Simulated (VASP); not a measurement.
# TiO (F-43m) in VASP: a series of runs, part 3 of 3

VASP 6.6.1.

## 6. Single point, r2SCAN, collinear spin

This run uses another cell than the first one, of 11.11 Å³/atom.

Input file POSCAR:

```
TiO
1.0
    0.0000000000      2.2315829953      2.2315829953
    2.2315829953      0.0000000000      2.2315829953
    2.2315829953      2.2315829953      0.0000000000
Ti O
1 1
Direct
    0.0000000000      0.0000000000      0.0000000000
    0.2500000000      0.2500000000      0.2500000000
```

Input file INCAR.step1:

```
PREC = Accurate
ENCUT = 1480
ISMEAR = 0
SIGMA = 0.1
LREAL = F
LASPH = T
NELM = 200
ISPIN = 2
MAGMOM = 1 0
LMAXMIX = 4
NBANDS = 20
GGA = PE
ALGO = Normal
EDIFF = 1E-5
LWAVE = T
LCHARG = F
GGA_COMPAT = F
```

Input file INCAR.step2:

```
PREC = Accurate
ENCUT = 1480
EDIFF = 1E-6
ISMEAR = 0
SIGMA = 0.1
LREAL = F
LASPH = T
NELM = 200
ALGO = Normal
ISIF = 2
LWAVE = F
LCHARG = T
ISPIN = 2
MAGMOM = 1 0
LORBIT = 11
LMAXMIX = 4
METAGGA = R2SCAN
LMIXTAU = T
LELF = T
LVHAR = T
NBANDS = 20
ISTART = 1
GGA_COMPAT = F
```

Input file KPOINTS:

```
Automatic mesh
0
Gamma
  8 8 8
```

Potentials or basis: VASP PAW PBE potentials, release 64 (Ti_sv, O_h).

Run with:

```console
> cat potpaw_PBE.64/Ti_sv/POTCAR potpaw_PBE.64/O_h/POTCAR > POTCAR
> cp INCAR.step1 INCAR
> mpirun -np 1 vasp_std > vasp.out
> cp INCAR.step2 INCAR
> mpirun -np 1 vasp_std > vasp.out
```

Run time: 6.5 min. Hardware: 1 thread of Intel Xeon Platinum 8259CL at 2.50GHz (Skylake/Cascade Lake), shared host; peak memory 0.38 GiB.

It converged, with:

| Quantity | Value |
| --- | --- |
| Free energy | -23.5038 eV |
| Pressure | 23.6 GPa |
| Net moment | -0.19 μB per cell |
| Site moments | Ti -0.17; O +0.01 μB |
| Valence electrons inside the program's atomic spheres | Ti 10.43; O 3.43 |

Levels at points of the mesh, in eV from the Fermi level:
Spin up:
```tsv
k point	band 7	band 8	band 9	band 10	band 11	band 12
(0.00, 0.00, 0.00)	-8.45	-8.45	-1.15	0.80	0.80	3.85
(0.50, 0.00, 0.00)	-7.94	-7.94	-0.02	1.10	1.10	2.80
(0.50, 0.50, 0.00)	-7.18	-7.18	-2.01	0.87	1.84	2.23
```
Spin down:
| k point | band 5 | band 6 | band 7 | band 8 | band 9 | band 10 | band 11 | band 12 | band 13 | band 14 |
| --- | --- | --- | --- | --- | --- | --- | --- | --- | --- | --- |
| (0.00, 0.00, 0.00) | -23.49 | -8.48 | -8.48 | -8.48 | -1.16 | 0.47 | 0.47 | 3.74 | 3.74 | 3.74 |
| (0.50, 0.00, 0.00) | -22.75 | -8.73 | -7.98 | -7.98 | -0.09 | 0.79 | 0.79 | 2.68 | 2.68 | 5.31 |
| (0.50, 0.50, 0.00) | -22.52 | -9.46 | -7.20 | -7.20 | -2.05 | 0.62 | 1.49 | 2.09 | 2.09 | 7.63 |

Caveat: the cell stands under pressure; a moment this small can come from the mesh or the smearing; the PAW data sets were made with another functional, which shifts forces and pressure a little; semilocal functionals often make such compounds metallic where correlation or magnetic order opens a gap, which also shifts bond lengths.

## 7. Single point, r2SCAN, collinear spin

Input file POSCAR:

```
TiO
1.0
    0.0000000000      2.3051679792      2.3051679792
    2.3051679792      0.0000000000      2.3051679792
    4.6103359584      4.6103359584      0.0000000000
Ti O
2 2
Direct
    0.0000000000      1.0000000000      0.0000000000
    0.0000000000      1.0000000000      0.5000000000
    0.2500000000      0.2500000000      0.1250000000
    0.2500000000      0.2500000000      0.6250000000
```

Input file INCAR.step1:

```
PREC = Accurate
ENCUT = 520
ISMEAR = 0
SIGMA = 0.1
LREAL = False
LASPH = True
NELM = 150
ISPIN = 2
MAGMOM = 1 -1 0 0
LMAXMIX = 4
NBANDS = 30
GGA = PE
ALGO = Normal
EDIFF = 1E-4
LWAVE = True
LCHARG = False
KPAR = 4
```

Input file INCAR.step2:

```
PREC = Accurate
ENCUT = 520
EDIFF = 1E-6
ISMEAR = 0
SIGMA = 0.1
LREAL = False
LASPH = True
NELM = 150
ALGO = Normal
ISIF = 2
LWAVE = False
LCHARG = False
ISPIN = 2
MAGMOM = 1 -1 0 0
LORBIT = 11
LMAXMIX = 4
METAGGA = R2SCAN
LMIXTAU = True
NBANDS = 30
ISTART = 1
KPAR = 4
```

Input file KPOINTS:

```
regular mesh
0
Gamma
  16 16 8
```

Potentials or basis: VASP PAW PBE potentials, release 64 (Ti_sv, O).

Run with:

```console
> cat potpaw_PBE.64/Ti_sv/POTCAR potpaw_PBE.64/O/POTCAR > POTCAR
> cp INCAR.step1 INCAR
> mpirun -np 4 vasp_std > vasp.out
> cp INCAR.step2 INCAR
> mpirun -np 4 vasp_std > vasp.out
```

Wall time 15 min (4 MPI ranks of Oxide Virtual Turin-like, shared host); peak memory 0.5 GiB.

It converged, with:

```
Free energy                                           : -47.2874 eV
Pressure                                              : 1.0 GPa
Band gap on the k mesh                                : zero (filled and empty bands overlap)
Net moment                                            : 0.00 μB per cell
Site moments                                          : Ti +0.03, -0.03; O -0.00, +0.00 μB
Valence electrons inside the program's atomic spheres : Ti 10.26; O 5.10
```

Levels at points of the mesh, in eV from the Fermi level:
Spin up:
```
           k point  band 15  band 16  band 17  band 18  band 19  band 20  band 21  band 22
(0.00, 0.00, 0.00)    -7.40    -7.40    -1.29    -0.13     0.53     0.53     0.79     0.79
(0.50, 0.00, 0.00)    -6.80    -6.80    -1.86    -0.13     0.60     0.79     0.79     1.41
(0.00, 0.00, 0.50)    -7.59    -7.59     0.32     0.32     0.37     0.37     0.40     0.41
(0.50, 0.00, 0.50)    -7.11    -7.11    -1.30    -1.29     0.37     0.41     0.92     0.98
```
Spin down:
| k point | band 14 | band 15 | band 16 | band 17 | band 18 | band 19 | band 20 | band 21 | band 22 | band 23 |
| --- | --- | --- | --- | --- | --- | --- | --- | --- | --- | --- |
| (0.00, 0.00, 0.00) | -7.82 | -7.40 | -7.40 | -1.29 | -0.13 | 0.53 | 0.53 | 0.79 | 0.79 | 2.33 |
| (0.50, 0.00, 0.00) | -7.40 | -6.80 | -6.80 | -1.86 | -0.13 | 0.60 | 0.79 | 0.79 | 1.41 | 1.82 |
| (0.00, 0.00, 0.50) | -7.60 | -7.59 | -7.59 | 0.32 | 0.32 | 0.37 | 0.37 | 0.40 | 0.41 | 2.85 |
| (0.50, 0.00, 0.50) | -7.28 | -7.11 | -7.11 | -1.30 | -1.29 | 0.37 | 0.41 | 0.92 | 0.98 | 2.27 |

Caveat: the PAW data sets were made with another functional, which shifts forces and pressure a little; semilocal functionals often make such compounds metallic where correlation or magnetic order opens a gap, which also shifts bond lengths.

## 8. Overview

```csv
task,potentials or basis,spin,cell,k mesh,cutoff (eV),gap on the mesh (eV),pressure (GPa),moment (μB)
single point,"VASP PAW PBE potentials, release 64 (Ti_sv, O_h)",collinear,"a = 3.258 Å, angles 60.0°, 2 atoms, atomic positions A",8 × 8 × 8,1480,none,1.3,0.21
single point,"VASP PAW PBE potentials, release 64 (Ti_sv, O)",collinear,"a = 3.260 Å, angles 60.0°, 2 atoms, atomic positions A",16 × 16 × 16,520,none,1.2,0.31
relaxation of cell and atoms,"VASP PAW PBE potentials, release 64 (Ti_sv, O)",off,"relaxed from a = 3.260 Å, angles 60.0°, 2 atoms, atomic positions A",16 × 16 × 16,600,none,0.0,-
single point,"VASP PAW PBE potentials, release 64 (Ti_sv, O_h)",collinear,"a = 3.156 Å, angles 60.0°, 2 atoms, atomic positions A",8 × 8 × 8,1480,none,23.6,0.19
single point,"VASP PAW PBE potentials, release 64 (Ti_sv, O)",collinear,"a = 3.260, b = 3.260, c = 6.520 Å, angles 60.0°, 4 atoms, atomic positions B",16 × 16 × 8,520,none,1.0,0.00
```

Alike in all rows: level r2SCAN; smearing gaussian 0.1 eV.

Caveats: the PAW data sets were made with another functional, which shifts forces and pressure a little; semilocal functionals often make such compounds metallic where correlation or magnetic order opens a gap, which also shifts bond lengths; a moment this small can come from the mesh or the smearing (at least some runs); the cell stands under pressure (at least some runs).

Absolute energies hang on the potentials; compare differences alone.
